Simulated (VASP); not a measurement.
Runs of VASP 6.6.1 on SrB. The structure is that of space group Pm-3m (No. 221), or close to it. The cells are those of the table. The cell was generated, and may not be a known phase.

| task | cell | k mesh | gap on the mesh (eV) | pressure (GPa) | relaxed volume (Å³/atom) |
| --- | --- | --- | --- | --- | --- |
| relaxation of cell and atoms | relaxed from a = 3.511 Å, 2 atoms | 16 × 16 × 16 | none | 0.0 | 21.55 |
| single point | a = 3.511 Å, 2 atoms | 6 × 6 × 6 | none | 0.1 | - |
| relaxation of cell and atoms | relaxed from a = 3.363 Å, 2 atoms | 6 × 6 × 6 | none | 0.0 | 21.70 |
| single point | a = 3.501 Å, 2 atoms | 16 × 16 × 16 | none | (a) | - |

Alike in all rows: level PBE; potentials or basis VASP PAW PBE potentials, release 64 (Sr_sv, B); no spin polarisation; cutoff (eV) 500; smearing gaussian 0.1 eV.

Question: Estimate the missing entries.

Answer: (a) 0.2.

Caveats: an odd number of electrons without spin polarisation forces a metal; a magnetic or distorted state may lie lower.

A k mesh can miss the band edges, and the runs leave out spin-orbit coupling on Sr.

A gap of «none» marks levels without a gap at the run's occupations.

Wall-clock times with 2 atoms in the input: PBE single point (2 runs), 26 s to 1.9 min each; PBE cell relaxation (2 runs), 18 s to 2.4 min each. They ran on one MPI rank of Intel Xeon (Emerald Rapids) or Intel Xeon 8481C. Launch command: `mpirun -np 1 vasp_std > vasp.out`. Each time covers all that its run computed. The hosts were shared, so the times are rough.
